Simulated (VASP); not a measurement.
A run of VASP 6.6.1 is set up as follows.

The input INCAR:

```
PREC = Accurate
ENCUT = 550
EDIFF = 1E-8
ISMEAR = 0
SIGMA = 0.05
LREAL = F
LASPH = T
NELM = 120
ALGO = Normal
ISIF = 2
LWAVE = F
LCHARG = F
METAGGA = R2SCAN
LMIXTAU = T
NBANDS = 20
IBRION = 6
NFREE = 2
POTIM = 0.015
NSW = 1
GGA_COMPAT = F
```

The input KPOINTS:

```
regular mesh
0
Gamma
  6 6 4
```

The input POSCAR:

```
CdI2
1.0
    4.2885594015      0.0000000000      0.0000000000
   -2.1442797008      3.7140013874      0.0000000000
    0.0000000000      0.0000000000      7.1770595263
Cd I
1 2
Direct
    0.0000000000      0.0000000000      0.0000000000
    0.3333333333      0.6666666667      0.2388489576
    0.6666666667      0.3333333333      0.7611510424
```

Potentials or basis: VASP PAW PBE potentials, release 64 (Cd, I).

Launch:

```bash
$ cat potpaw_PBE.64/Cd/POTCAR potpaw_PBE.64/I/POTCAR > POTCAR
$ mpirun -np 1 vasp_std > vasp.out
```

(1) Estimate the highest phonon frequency at Γ, LO-TO splitting left out.

Answers

(1) 134 cm⁻¹.

Cost: the r2SCAN phonon run behind this took 61 min of wall time on one MPI rank of virtual AMD Turin. The host was shared, so the time is rough.
